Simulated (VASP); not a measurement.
# SiO2 (P1) in VASP: further runs

The runs below take SiO2 through single point, with PBE.

Everything below comes from runs of VASP 6.6.1. Logs are shortened: lines on timing, memory, paths and dates and some standing lists are left out, and cuts for length are marked.

## (1) The cell of the first run

The typed cell holds 24 atoms: a = 6.645 Å, b = 6.645 Å, c = 8.296 Å, α = 90.00°, β = 90.00°, γ = 90.00°.

## (2) Single point, PBE

INCAR

```
ALGO = Normal
EDIFF = 1E-6
ENCUT = 520
GGA = PE
ISIF = 2
ISMEAR = -1
LASPH = T
LCHARG = F
LREAL = Auto
LWAVE = F
NBANDS = 82
NELM = 80
PREC = Accurate
SIGMA = 0.0259
```

KPOINTS

```
Automatic mesh
0
Gamma
  2 2 1
  0.5 0.5 0
```

POSCAR

```
SiO2
1.0
    6.6451950459      0.0000000000      0.0000000000
    0.0000000000      6.6451950459      0.0000000000
    0.0000000000      0.0000000000      8.2963837981
Si O
8 16
Direct
    0.5133552855      0.8675044089      0.4777669520
    0.5643584536      0.8543010342      0.9760770713
    0.8037308105      0.6583258986      0.6666185093
    0.2902507732      0.5733926504      0.6610510234
    0.7920735153      0.5656094327      0.1733046632
    0.4901755295      0.3304887193      0.9790731959
    0.2762695432      0.6358246780      0.1805396226
    0.5752162237      0.3545629562      0.4825965261
    0.6944699092      0.7703224608      0.8147094161
    0.7060767920      0.4269903262      0.6391536516
    0.7004378303      0.7810586392      0.1281969381
    0.5227011361      0.0936330681      0.9713967189
    0.7275411732      0.4170818134      1.0135276049
    0.6892796928      0.4580130424      0.3298180348
    0.3418238267      0.4394304426      0.5035643362
    0.3774736456      0.7922417572      0.6342864708
    0.3366388773      0.7708202641      1.0135336316
    0.3946838252      0.7686134063      0.3267211433
    0.3737605868      0.4388721444      0.8244313627
    0.0343950777      0.6097873685      0.2067244045
    0.5412598088      0.1090425480      0.4605891064
    0.7463953978      0.7932731791      0.5039451045
    0.3648889135      0.4085204394      0.1352602564
    0.0411765190      0.6081853086      0.6752185213
```

Potentials or basis: VASP PAW PBE potentials, release 64 (Si, O).

The run is started by

```sh
> cat potpaw_PBE.64/Si/POTCAR potpaw_PBE.64/O/POTCAR > POTCAR
> mpirun -np 1 vasp_std > vasp.out
```

OUTCAR:

```text
EDIFF = 1E-6
   ENCUT = 520
   GGA = PE
   ISIF = 2
   ISMEAR = -1
   LASPH = T
   LREAL = Auto
   NELM = 80
   PREC = Accurate

 ion  position               nearest neighbor table
   1  0.513  0.868  0.478-  18 1.62  21 1.62  22 1.64  16 1.66   3 2.85   4 2.89
   2  0.564  0.854  0.976-  12 1.61  11 1.63  17 1.64   9 1.69   5 2.94   7 2.94
   3  0.804  0.658  0.667-   9 1.61  24 1.61  22 1.66  10 1.68   1 2.85   8 2.95
   4  0.290  0.573  0.661-  16 1.58  15 1.62  24 1.68  19 1.72   8 2.81   1 2.89
   5  0.792  0.566  0.173-  11 1.60  14 1.63  20 1.66  13 1.71   2 2.94   6 3.01
   6  0.490  0.330  0.979-  12 1.59  23 1.63  19 1.66  13 1.70   7 2.99   5 3.01
   7  0.276  0.636  0.181-  20 1.63  23 1.66  18 1.69  17 1.70   2 2.94   6 2.99
   8  0.575  0.355  0.483-  14 1.63  10 1.64  21 1.66  15 1.66   4 2.81   3 2.95
   9  0.694  0.770  0.815-   3 1.61   2 1.69
  10  0.706  0.427  0.639-   8 1.64   3 1.68
  11  0.700  0.781  0.128-   5 1.60   2 1.63
  12  0.523  0.094  0.971-   6 1.59   2 1.61
  13  0.728  0.417  0.014-   6 1.70   5 1.71
  14  0.689  0.458  0.330-   8 1.63   5 1.63
[... 8 lines left out ...]
  23  0.365  0.409  0.135-   6 1.63   7 1.66
  24  0.041  0.608  0.675-   3 1.61   4 1.68

  LATTYP: Found a simple tetragonal cell.
 ALAT       =     6.6451950459
 C/A-ratio  =     1.2484785986

  Lattice vectors:

 A1 = (   6.6451950459,   0.0000000000,   0.0000000000)
 A2 = (   0.0000000000,   6.6451950459,   0.0000000000)
 A3 = (   0.0000000000,   0.0000000000,   8.2963837981)

Analysis of symmetry for initial positions (statically):
=====================================================================
 Subroutine PRICEL returns:
 Original cell was already a primitive cell.

 Routine SETGRP: Setting up the symmetry group for a
 simple tetragonal supercell.

 Subroutine GETGRP returns: Found  1 space group operations
 (whereof  1 operations were pure point group operations)
 out of a pool of 16 trial point group operations.

The static configuration has the point symmetry C_1 .

Analysis of symmetry for dynamics (positions and initial velocities):
=====================================================================
 Subroutine PRICEL returns:
 Original cell was already a primitive cell.

 Routine SETGRP: Setting up the symmetry group for a
 simple tetragonal supercell.

 Subroutine GETGRP returns: Found  1 space group operations
 (whereof  1 operations were pure point group operations)
 out of a pool of 16 trial point group operations.

The dynamic configuration has the point symmetry C_1 .

 Subroutine INISYM returns: Found  1 space group operations
[... 127 lines left out ...]
   TEBEG  =    0.0;   TEEND  =   0.0 temperature during run
   PSTRESS=    0.0 pullay stress
   NELECT =     128.0000    total number of electrons
   NUPDOWN=      -1.0000    fix difference up-down
   EMIN   =  10.00;   EMAX   =-10.00  energy-range for DOS
   EFERMI =   0.00;   METHOD = LEGACY
   ISMEAR =    -1;   SIGMA  =   0.03  broadening in eV -4-tet -1-fermi 0-gaus
   EFERMI_NEDOS =   21; number of points for ismear=-14 and -15
   IALGO  =     38    algorithm
   IMIX   =      4    mixing-type and parameters
     AMIX     =   0.40;   BMIX     =  1.00
     AMIX_MAG =   1.60;   BMIX_MAG =  1.00
  volume/ion in A,a.u.               =      15.26       103.01
  Fermi-wavevector in a.u.,A,eV,Ry     =   1.153037  2.178925 18.088880  1.329495
  Thomas-Fermi vector in A             =   2.289684
   LORBIT       =      0    0 simple, 1 ext, 2 COOP (PROOUT), +10 PAW based schemes
   GGA     = PE    functional components
[... 5 lines left out ...]
 non-spin polarized calculation
  energy-cutoff  :      520.00
  volume of cell :      366.36
 maximum number of plane-waves:      9855
 NGX is ok and might be reduce to    50
   NGX = 25   NGY = 25   NGZ = 31

 number of electron     127.9999977 magnetization

 Free energy of the ion-electron system (eV)
  ---------------------------------------------------
  ext. energy  EPLUGINS =         0.00000000
  ---------------------------------------------------
  free energy    TOTEN  =      -185.31256492 eV

  energy without entropy =     -185.31256492  energy(sigma->0) =     -185.31256492

 E-fermi :   0.4799     XC(G=0):  -8.0288

 val. band max:       -0.1551043501   @ k =   0.2500   0.2500   0.0000
 cond. band min:       5.5368460520   @ k =  -0.2500   0.2500   0.0000
 fundamental gap:      5.6919504021
 Fermi energy:         0.4798854520

 k-point     1 :       0.2500    0.2500    0.0000
  band No.  band energies     occupation
      1     -19.7271      2.00000
      2     -19.2309      2.00000
      3     -18.8525      2.00000
      4     -18.7789      2.00000
      5     -18.6314      2.00000
      6     -18.4634      2.00000
[... 68 lines left out ...]
     75       8.8058      0.00000
     76       8.8965      0.00000

 k-point     2 :      -0.2500    0.2500    0.0000
  band No.  band energies     occupation
      1     -19.7256      2.00000
      2     -19.2236      2.00000
      3     -18.8858      2.00000
      4     -18.7875      2.00000
      5     -18.6514      2.00000
      6     -18.3266      2.00000
[... 68 lines left out ...]
     75       8.8941      0.00000
     76       9.0273      0.00000
 [bands above 76 left out]

------------------------ aborting loop because EDIFF is reached ----------------------------------------

  FORCE on cell =-STRESS in cart. coord.  units (eV):
  Direction    XX          YY          ZZ          XY          YZ          ZX
  --------------------------------------------------------------------------------------
  -------------------------------------------------------------------------------------
  Total       -7.9795138     -1.0469740     -3.2395160     -1.6565549      0.0277661     -2.3046150
  in kB      -34.8965677     -4.5787000    -14.1672778     -7.2445617      0.1214288    -10.0787033
  external PRESSURE =     -17.8808485 kB  Pullay stress =       0.0000000 kB

 VOLUME and BASIS-vectors are now :
 -----------------------------------------------------------------------------
  energy-cutoff  :      520.00
  volume of cell :      366.36
      direct lattice vectors                 reciprocal lattice vectors
     6.645195046  0.000000000  0.000000000     0.150484672  0.000000000  0.000000000
     0.000000000  6.645195046  0.000000000     0.000000000  0.150484672  0.000000000
     0.000000000  0.000000000  8.296383798     0.000000000  0.000000000  0.120534443

 POSITION                                       TOTAL-FORCE (eV/Angst)
 -----------------------------------------------------------------------------------
      3.41135      5.76474      3.96374        -0.091929      0.789861     -0.249791
      3.75027      5.67700      8.09791         0.253269     -0.269087     -0.779993
      5.34095      4.37470      5.53052         0.338224     -1.186019     -0.721934
      1.92877      3.81031      5.48433        -2.494649     -2.104963      2.552388
      5.26348      3.75859      1.43780         0.654771     -1.797818     -0.706293
      3.25731      2.19616      8.12277         1.219107      1.979936     -0.590043
[... 16 lines left out ...]
      2.42476      2.71470      1.12217        -0.879503      0.366865      1.059023
      0.27363      4.04151      5.60187         1.156660      0.137686      0.369355
 -----------------------------------------------------------------------------------
    total drift:                               -0.005383      0.002072     -0.000297

  FREE ENERGIE OF THE ION-ELECTRON SYSTEM (eV)
  ---------------------------------------------------
  free  energy   TOTEN  =      -185.3125649246 eV

  energy  without entropy=     -185.3125649245  energy(sigma->0) =     -185.31256492
```

It took 3.1 min on 1 thread of Intel Xeon 8259CL, shared host; peak memory 0.36 GiB.

What came out:

```yaml
Free_energy: -185.3126 eV
Pressure: -1.8 GPa
Largest_force: 4.144 eV/Å
Band_gap_on_the_k_mesh: 5.69 eV (least direct gap 5.70 eV)
```

Forces in eV/Å, atoms in the order of the input:
```
Si  -0.092  0.790 -0.250
Si   0.253 -0.269 -0.780
Si   0.338 -1.186 -0.722
Si  -2.495 -2.105  2.552
Si   0.655 -1.798 -0.706
Si   1.219  1.980 -0.590
Si   0.592  0.724 -0.620
Si  -0.100 -1.217 -0.589
O   -0.411  0.911  1.647
O   -0.032  0.264 -0.096
O    0.191  1.285  0.039
O    0.163 -0.448 -0.606
O   -0.089  0.489  0.818
O    0.368 -0.415 -0.225
O    0.418 -0.642 -0.257
O    0.816  1.904 -0.178
O   -0.500 -0.658  0.661
O   -1.268 -0.617 -1.253
O   -0.318  0.158 -0.936
O   -0.142 -0.214 -0.142
O   -0.009  1.020  0.160
O    0.164 -0.460  0.644
O   -0.880  0.367  1.059
O    1.157  0.138  0.369
```

Stress tensor (GPa, compression positive):
```
-3.49 -0.72 -1.01
-0.72 -0.46  0.01
-1.01  0.01 -1.42
```

Caveat: the k points lie up to 0.76 Å⁻¹ apart; the atoms stand as in a frame of molecular dynamics; a shifted mesh leaves out Γ, where band edges can lie; forces of over 1 eV/Å act on the atoms, so gaps and moduli don't describe the material at rest. A k mesh can miss the band edges.

(Part 1 of 2 ends here.)
